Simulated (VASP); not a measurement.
# HfO2 (Fm-3m) in VASP: further runs

Runs on HfO2. Level: LDA. Tasks: single point.

Everything below comes from runs of VASP 6.6.1. Logs are shortened: lines on timing, memory, paths and dates and some standing lists are left out, and cuts for length are marked.

## Step 1: The cell of the first run

It takes space group Fm-3m (No. 225, cubic). The conventional cell has a = 5.115 Å, b = 5.115 Å, c = 5.115 Å, α = 90.00°, β = 90.00°, γ = 90.00°. Within 2.9 Å of Hf (site symmetry m-3m) lie 8 O at 2.21 Å. O (site symmetry -43m) has 4 Hf at 2.21 Å and 6 O at 2.56 Å within 2.9 Å.

## Step 2: Single point, LDA

Input file INCAR:

```
ALGO = Normal
EDIFF = 1E-6
ENCUT = 600
GGA = CA
GGA_COMPAT = F
ISIF = 2
ISMEAR = -1
ISYM = 0
LASPH = T
LCHARG = F
LREAL = F
LWAVE = F
NBANDS = 18
NELM = 120
PREC = Accurate
SIGMA = 0.03
```

Input file KPOINTS:

```
k-points
0
Gamma
  8 8 8
```

Input file POSCAR:

```
HfO2
1.0
    0.0000000000      2.5575000000      2.5575000000
    2.5575000000      0.0000000000      2.5575000000
    2.5575000000      2.5575000000      0.0000000000
Hf O
1 2
Direct
    0.0000000000      0.0000000000      0.0000000000
    0.2500000000      0.2500000000      0.2500000000
    0.7500000000      0.7500000000      0.7500000000
```

Potentials or basis: VASP PAW LDA potentials, release 64 (Hf_pv, O).

The run is started by

```console
> cat potpaw_LDA.64/Hf_pv/POTCAR potpaw_LDA.64/O/POTCAR > POTCAR
> mpirun -np 1 vasp_std > vasp.out
```

OUTCAR:

```text
EDIFF = 1E-6
   ENCUT = 600
   GGA = CA
   ISIF = 2
   ISMEAR = -1
   ISYM = 0
   LASPH = T
   LREAL = F
   NELM = 120
   PREC = Accurate

 ion  position               nearest neighbor table
   1  0.000  0.000  0.000-   3 2.21   3 2.21   3 2.21   2 2.21   3 2.21   2 2.21   2 2.21   2 2.21

   2  0.250  0.250  0.250-   1 2.21   1 2.21   1 2.21   1 2.21
   3  0.750  0.750  0.750-   1 2.21   1 2.21   1 2.21   1 2.21

IMPORTANT INFORMATION: All symmetrisations will be switched off!
NOSYMM: (Re-)initialisation of all symmetry stuff for point group C_1.

----------------------------------------------------------------------------------------

                                     Primitive cell

  volume of cell :      33.4562

  direct lattice vectors                    reciprocal lattice vectors
     0.000000000  2.557500000  2.557500000    -0.195503421  0.195503421  0.195503421
     2.557500000  0.000000000  2.557500000     0.195503421 -0.195503421  0.195503421
     2.557500000  2.557500000  0.000000000     0.195503421  0.195503421 -0.195503421

  length of vectors
     3.616851186  3.616851186  3.616851186     0.338621859  0.338621859  0.338621859

  position of ions in fractional coordinates (direct lattice)
     0.000000000  0.000000000  0.000000000
     0.250000000  0.250000000  0.250000000
     0.750000000  0.750000000  0.750000000

  ion indices of the primitive-cell ions
   primitive index   ion index
                 1           1
                 2           2
                 3           3

----------------------------------------------------------------------------------------

 KPOINTS: k-points

Automatic generation of k-mesh.
 Grid dimensions read from file:
 generate k-points for:    8    8    8

 Generating k-lattice:

  Cartesian coordinates                     Fractional coordinates (reciprocal lattice)
    -0.024437928  0.024437928  0.024437928     0.125000000  0.000000000  0.000000000
     0.024437928 -0.024437928  0.024437928     0.000000000  0.125000000  0.000000000
     0.024437928  0.024437928 -0.024437928     0.000000000  0.000000000  0.125000000

  Length of vectors
     0.042327732  0.042327732  0.042327732

  Shift w.r.t. Gamma in fractional coordinates (k-lattice)
     0.000000000  0.000000000  0.000000000

 Subroutine IBZKPT returns following result:
 ===========================================

 Found    260 irreducible k-points:

 Following reciprocal coordinates:
            Coordinates               Weight
  0.000000  0.000000  0.000000      1.000000
  0.125000  0.000000  0.000000      2.000000
  0.000000  0.125000  0.000000      2.000000
  0.000000  0.000000  0.125000      2.000000
  0.125000  0.125000  0.125000      2.000000
  0.250000  0.000000  0.000000      2.000000
[... 16 lines left out ...]
  0.125000  0.000000  0.250000      2.000000
  0.125000  0.125000 -0.125000      2.000000
 [... further k-points ...]
   k-points           NKPTS =    260   k-points in BZ     NKDIM =    260   number of bands    NBANDS=     18
   number of dos      NEDOS =    301   number of ions     NIONS =      3
   total plane-waves  NPLWV =  27000
   dimension x,y,z NGX =    30 NGY =   30 NGZ =   30
   dimension x,y,z NGXF=    60 NGYF=   60 NGZF=   60
   ions per type =               1   2
   NGX,Y,Z   is equivalent  to a cutoff of  13.79, 13.79, 13.79 a.u.
   NGXF,Y,Z  is equivalent  to a cutoff of  27.58, 27.58, 27.58 a.u.
 SYSTEM =  unknown system
   PREC   = accura    normal or accurate (medium, high low for compatibility)
   ISTART =      0    job   : 0-new  1-cont  2-samecut
   ICHARG =      2    charge: 1-file 2-atom 10-const
   ISPIN  =      1    spin polarized calculation?
   LNONCOLLINEAR =      F non collinear calculations
   LSORBIT =      F    spin-orbit coupling
   LASPH  =      T    aspherical Exc in radial PAW
   ENCUT  =  600.0 eV  44.10 Ry    6.64 a.u.   7.22  7.22  7.22*2*pi/ulx,y,z
   NELM   =    120;   NELMIN=  2; NELMDL= -5     # of ELM steps
   EDIFF  = 0.1E-05   stopping-criterion for ELM
   LREAL  =      F    real-space projection
   EDIFFG = 0.1E-04   stopping-criterion for IOM
   NSW    =      0    number of steps for IOM
   IBRION =     -1    ionic relax: 0-MD 1-quasi-New 2-CG
   NFREE  =      0    steps in history (QN), initial steepest desc. (CG)
   ISIF   =      2    stress and relaxation
   ISYM   =      0    0-nonsym 1-usesym 2-fastsym
   POTIM  = 0.5000    time-step for ionic-motion
   TEBEG  =    0.0;   TEEND  =   0.0 temperature during run
   PSTRESS=    0.0 pullay stress
   NELECT =      22.0000    total number of electrons
   NUPDOWN=      -1.0000    fix difference up-down
   EMIN   =  10.00;   EMAX   =-10.00  energy-range for DOS
   EFERMI =   0.00;   METHOD = LEGACY
   ISMEAR =    -1;   SIGMA  =   0.03  broadening in eV -4-tet -1-fermi 0-gaus
   EFERMI_NEDOS =   21; number of points for ismear=-14 and -15
   IALGO  =     38    algorithm
   IMIX   =      4    mixing-type and parameters
     AMIX     =   0.40;   BMIX     =  1.00
     AMIX_MAG =   1.60;   BMIX_MAG =  1.00
  volume/ion in A,a.u.               =      11.15        75.26
  Fermi-wavevector in a.u.,A,eV,Ry     =   1.423607  2.690227 27.574337  2.026657
  Thomas-Fermi vector in A             =   2.544186
   LORBIT       =      0    0 simple, 1 ext, 2 COOP (PROOUT), +10 PAW based schemes
   GGA     = CA    functional components
   LHFCALC =     F    Hartree Fock is set to
   AEXX    =    0.0000 exact exchange contribution
   IVDW    =     0    specifies the selected vdW correction
   LEPSILON=     F    determine dielectric tensor
   LRPA    =     F    only Hartree local field effects (RPA)
 non-spin polarized calculation
  energy-cutoff  :      600.00
  volume of cell :       33.46
 maximum number of plane-waves:      1139
 NGX is ok and might be reduce to    30
   NGX = 15   NGY = 15   NGZ = 15

 number of electron      21.9999993 magnetization

 Free energy of the ion-electron system (eV)
  ---------------------------------------------------
  ext. energy  EPLUGINS =         0.00000000
  ---------------------------------------------------
  free energy    TOTEN  =       -32.91610302 eV

  energy without entropy =      -32.91610302  energy(sigma->0) =      -32.91610302

 E-fermi :   4.5155     XC(G=0): -12.1747

 val. band max:        3.8210704275   @ k =   0.5000   0.5000   0.0000
 cond. band min:       7.3467487281   @ k =   0.0000   0.5000   0.5000
 fundamental gap:      3.5256783005
 Fermi energy:         4.5154540279

 k-point     1 :       0.0000    0.0000    0.0000
  band No.  band energies     occupation
      1     -25.7892      2.00000
      2     -25.7892      2.00000
      3     -25.7892      2.00000
      4     -14.4860      2.00000
      5     -11.4600      2.00000
      6      -1.4240      2.00000
[... 10 lines left out ...]
     17      13.8582      0.00000
     18      16.2655      0.00000

 k-point     2 :       0.1250    0.0000    0.0000
  band No.  band energies     occupation
      1     -25.8505      2.00000
      2     -25.7960      2.00000
      3     -25.7960      2.00000
      4     -14.2841      2.00000
      5     -11.6284      2.00000
      6      -1.2772      2.00000
[... 10 lines left out ...]
     17      13.6029      0.00000
     18      16.2596      0.00000

 k-point     3 :       0.0000    0.1250    0.0000
  band No.  band energies     occupation
      1     -25.8505      2.00000
      2     -25.7960      2.00000
      3     -25.7960      2.00000
      4     -14.2841      2.00000
      5     -11.6284      2.00000
      6      -1.2772      2.00000
[... 10 lines left out ...]
     17      13.6029      0.00000
     18      16.2596      0.00000

 k-point     4 :       0.0000    0.0000    0.1250
  band No.  band energies     occupation
      1     -25.8505      2.00000
      2     -25.7960      2.00000
      3     -25.7960      2.00000
      4     -14.2841      2.00000
      5     -11.6284      2.00000
      6      -1.2772      2.00000
[... 10 lines left out ...]
     17      13.6029      0.00000
     18      16.2596      0.00000

 k-point     5 :       0.1250    0.1250    0.1250
  band No.  band energies     occupation
      1     -25.8505      2.00000
      2     -25.7960      2.00000
      3     -25.7960      2.00000
      4     -14.2841      2.00000
      5     -11.6284      2.00000
      6      -1.2772      2.00000
[... 10 lines left out ...]
     17      13.6029      0.00000
     18      16.2603      0.00000

 k-point     6 :       0.2500    0.0000    0.0000
  band No.  band energies     occupation
      1     -25.9932      2.00000
      2     -25.8124      2.00000
      3     -25.8124      2.00000
      4     -13.8012      2.00000
      5     -11.9723      2.00000
      6      -0.9143      2.00000
[... 307 lines left out ...]
 k-point    21 :       0.2500    0.1250    0.0000
  band No.  band energies     occupation
      1     -25.9606      2.00000
      2     -25.8247      2.00000
      3     -25.8235      2.00000
      4     -13.8104      2.00000
      5     -11.9721      2.00000
      6      -0.9873      2.00000
[... 10 lines left out ...]
     17      13.2103      0.00000
     18      16.2255      0.00000

 k-point    22 :       0.0000    0.2500    0.1250
  band No.  band energies     occupation
      1     -25.9606      2.00000
      2     -25.8247      2.00000
      3     -25.8235      2.00000
      4     -13.8104      2.00000
      5     -11.9721      2.00000
      6      -0.9873      2.00000
[... 10 lines left out ...]
     17      13.2103      0.00000
     18      16.2255      0.00000

 k-point    23 :       0.1250    0.0000    0.2500
  band No.  band energies     occupation
      1     -25.9606      2.00000
      2     -25.8247      2.00000
      3     -25.8235      2.00000
      4     -13.8104      2.00000
      5     -11.9721      2.00000
      6      -0.9873      2.00000
[... 10 lines left out ...]
     17      13.2103      0.00000
     18      16.2255      0.00000

 k-point    24 :       0.1250    0.1250   -0.1250
  band No.  band energies     occupation
      1     -25.9606      2.00000
      2     -25.8247      2.00000
      3     -25.8235      2.00000
      4     -13.8104      2.00000
      5     -11.9721      2.00000
      6      -0.9873      2.00000
[... 10 lines left out ...]
     17      13.2103      0.00000
     18      16.2255      0.00000

 [... further k-points ...]

------------------------ aborting loop because EDIFF is reached ----------------------------------------

  FORCE on cell =-STRESS in cart. coord.  units (eV):
  Direction    XX          YY          ZZ          XY          YZ          ZX
  --------------------------------------------------------------------------------------
  -------------------------------------------------------------------------------------
  Total       -4.0872032     -4.0872045     -4.0872033      0.0000015      0.0000013      0.0000019
  in kB     -195.7311231   -195.7311857   -195.7311302      0.0000736      0.0000620      0.0000912
  external PRESSURE =    -195.7311463 kB  Pullay stress =       0.0000000 kB

 VOLUME and BASIS-vectors are now :
 -----------------------------------------------------------------------------
  energy-cutoff  :      600.00
  volume of cell :       33.46
      direct lattice vectors                 reciprocal lattice vectors
     0.000000000  2.557500000  2.557500000    -0.195503421  0.195503421  0.195503421
     2.557500000  0.000000000  2.557500000     0.195503421 -0.195503421  0.195503421
     2.557500000  2.557500000  0.000000000     0.195503421  0.195503421 -0.195503421

 POSITION                                       TOTAL-FORCE (eV/Angst)
 -----------------------------------------------------------------------------------
      0.00000      0.00000      0.00000        -0.000000      0.000000     -0.000000
      1.27875      1.27875      1.27875         0.000000      0.000000      0.000000
      3.83625      3.83625      3.83625         0.000000     -0.000000     -0.000000
 -----------------------------------------------------------------------------------
    total drift:                                0.000000     -0.000000     -0.000000

  FREE ENERGIE OF THE ION-ELECTRON SYSTEM (eV)
  ---------------------------------------------------
  free  energy   TOTEN  =       -32.9161030201 eV

  energy  without entropy=      -32.9161030201  energy(sigma->0) =      -32.91610302
```

Run time: 2 min. Hardware: 1 thread of Intel Xeon (Emerald Rapids), shared host; peak memory 0.29 GiB.

What came out:

```
Free energy            : -32.9161 eV
Pressure               : -19.6 GPa
Band gap on the k mesh : 3.53 eV
```

Caveat: the cell stands under tension; spin-orbit coupling is left out, which moves the levels of the heavy elements.

## Step 3: Single point, LDA

Input file INCAR:

```
SYSTEM = HfO2
ALGO = Normal ; EDIFF = 1E-6
ENCUT = 600 ; GGA_COMPAT = .False.
ISIF = 2 ; ISMEAR = -1
LASPH = .True. ; LCHARG = .False.
LREAL = .False. ; LWAVE = .False.
NBANDS = 18 ; NELM = 120
PREC = Accurate ; SIGMA = 0.03
```

Input file KPOINTS:

```
k-points
0
Gamma
  8 8 8
  0 0 0
```

POSCAR is that of step 2.

Potentials or basis: VASP PAW LDA potentials, release 64 (Hf_pv, O).

The run is started by

```console
> cat potpaw_LDA.64/Hf_pv/POTCAR potpaw_LDA.64/O/POTCAR > POTCAR
> mpirun -np 1 vasp_std > vasp.out
```

OUTCAR:

```text
SYSTEM = HfO2
   EDIFF = 1E-6
   ENCUT = 600
   ISIF = 2
   ISMEAR = -1
   LASPH = .True.
   LREAL = .False.
   NELM = 120
   PREC = Accurate

 ion  position               nearest neighbor table
   1  0.000  0.000  0.000-   3 2.21   3 2.21   3 2.21   2 2.21   3 2.21   2 2.21   2 2.21   2 2.21

   2  0.250  0.250  0.250-   1 2.21   1 2.21   1 2.21   1 2.21
   3  0.750  0.750  0.750-   1 2.21   1 2.21   1 2.21   1 2.21

  LATTYP: Found a face centered cubic cell.
 ALAT       =     5.1150000000

  Lattice vectors:

 A1 = (   0.0000000000,   2.5575000000,   2.5575000000)
 A2 = (   2.5575000000,   0.0000000000,   2.5575000000)
 A3 = (   2.5575000000,   2.5575000000,   0.0000000000)

Analysis of symmetry for initial positions (statically):
=====================================================================
 Subroutine PRICEL returns:
 Original cell was already a primitive cell.

 Routine SETGRP: Setting up the symmetry group for a
 face centered cubic supercell.

 Subroutine GETGRP returns: Found 48 space group operations
 (whereof 48 operations were pure point group operations)
 out of a pool of 48 trial point group operations.

The static configuration has the point symmetry O_h .
[... 164 lines left out ...]

 val. band max:        3.8210700093   @ k =   0.5000   0.5000   0.0000
 cond. band min:       7.3467500340   @ k =   0.5000   0.5000   0.0000
 fundamental gap:      3.5256800247
 Fermi energy:         4.5154369447

 k-point     1 :       0.0000    0.0000    0.0000
  band No.  band energies     occupation
      1     -25.7892      2.00000
      2     -25.7892      2.00000
      3     -25.7892      2.00000
      4     -14.4860      2.00000
      5     -11.4600      2.00000
      6      -1.4240      2.00000
[... 481 lines left out ...]
      5     -12.3756      2.00000
      6      -0.9516      2.00000
[... 10 lines left out ...]
     17      14.4070      0.00000
     18      16.1425      0.00000

 [... further k-points ...]

------------------------ aborting loop because EDIFF is reached ----------------------------------------

  FORCE on cell =-STRESS in cart. coord.  units (eV):
  Direction    XX          YY          ZZ          XY          YZ          ZX
  --------------------------------------------------------------------------------------
  -------------------------------------------------------------------------------------
  Total       -4.0871948     -4.0871948     -4.0871948      0.0000000      0.0000000     -0.0000000
  in kB     -195.7307207   -195.7307207   -195.7307207      0.0000000      0.0000000     -0.0000000
  external PRESSURE =    -195.7307207 kB  Pullay stress =       0.0000000 kB

 VOLUME and BASIS-vectors are now :
 -----------------------------------------------------------------------------
  energy-cutoff  :      600.00
  volume of cell :       33.46
      direct lattice vectors                 reciprocal lattice vectors
     0.000000000  2.557500000  2.557500000    -0.195503421  0.195503421  0.195503421
     2.557500000  0.000000000  2.557500000     0.195503421 -0.195503421  0.195503421
     2.557500000  2.557500000  0.000000000     0.195503421  0.195503421 -0.195503421

 POSITION                                       TOTAL-FORCE (eV/Angst)
 -----------------------------------------------------------------------------------
      0.00000      0.00000      0.00000         0.000000      0.000000     -0.000000
      1.27875      1.27875      1.27875        -0.000000     -0.000000     -0.000000
      3.83625      3.83625      3.83625         0.000000      0.000000      0.000000
 -----------------------------------------------------------------------------------
    total drift:                                0.000000     -0.000000      0.000000

  FREE ENERGIE OF THE ION-ELECTRON SYSTEM (eV)
  ---------------------------------------------------
  free  energy   TOTEN  =       -32.9161030444 eV

  energy  without entropy=      -32.9161030444  energy(sigma->0) =      -32.91610304
```

OSZICAR:

```text
N       E                     dE             d eps       ncg     rms          rms(c)
DAV:   1     0.978470221303E+02    0.97847E+02   -0.13756E+04  1044   0.136E+03
DAV:   2    -0.342087647149E+02   -0.13206E+03   -0.12788E+03  1372   0.303E+02
DAV:   3    -0.385925543577E+02   -0.43838E+01   -0.43700E+01  1220   0.485E+01
DAV:   4    -0.386165415358E+02   -0.23987E-01   -0.23982E-01  1294   0.400E+00
DAV:   5    -0.386166832910E+02   -0.14176E-03   -0.14175E-03  1174   0.296E-01    0.467E+01
DAV:   6    -0.331828719486E+02    0.54338E+01   -0.20469E+01  1066   0.315E+01    0.412E+01
DAV:   7    -0.329986147371E+02    0.18426E+00   -0.76469E-01  1188   0.706E+00    0.290E+01
DAV:   8    -0.329462093669E+02    0.52405E-01   -0.39926E-01  1150   0.534E+00    0.993E+00
DAV:   9    -0.329164620618E+02    0.29747E-01   -0.81656E-02  1120   0.237E+00    0.293E+00
DAV:  10    -0.329161174357E+02    0.34463E-03   -0.21814E-03  1228   0.343E-01    0.460E-01
DAV:  11    -0.329161019498E+02    0.15486E-04   -0.15009E-04  1188   0.103E-01    0.653E-02
DAV:  12    -0.329161029918E+02   -0.10420E-05   -0.29461E-06  1322   0.130E-02    0.215E-02
DAV:  13    -0.329161030444E+02   -0.52579E-07   -0.15273E-07   680   0.307E-03
   1 F= -.32916103E+02 E0= -.32916103E+02  d E =-.893892E-12
```

stdout:

```text
POSCAR found type information on POSCAR HfO
 POSCAR found :  2 types and       3 ions
 scaLAPACK will be used
 LDA part: xc-table for (Slater(with rela. corr.)+CA(PZ))
 , standard interpolation
 POSCAR, INCAR and KPOINTS ok, starting setup
 FFT: planning ... GRIDC
 FFT: planning ... GRID_SOFT
 FFT: planning ... GRID
 WAVECAR not read
 entering main loop
```

Wall time 19 s (1 thread of Intel Xeon 8481C, shared host); peak memory 0.16 GiB.

What came out:

```
Free energy            : -32.9161 eV
Pressure               : -19.6 GPa
Band gap on the k mesh : 3.53 eV
```

Caveat: the cell stands under tension; spin-orbit coupling is left out, which moves the levels of the heavy elements. A k mesh can miss the band edges.
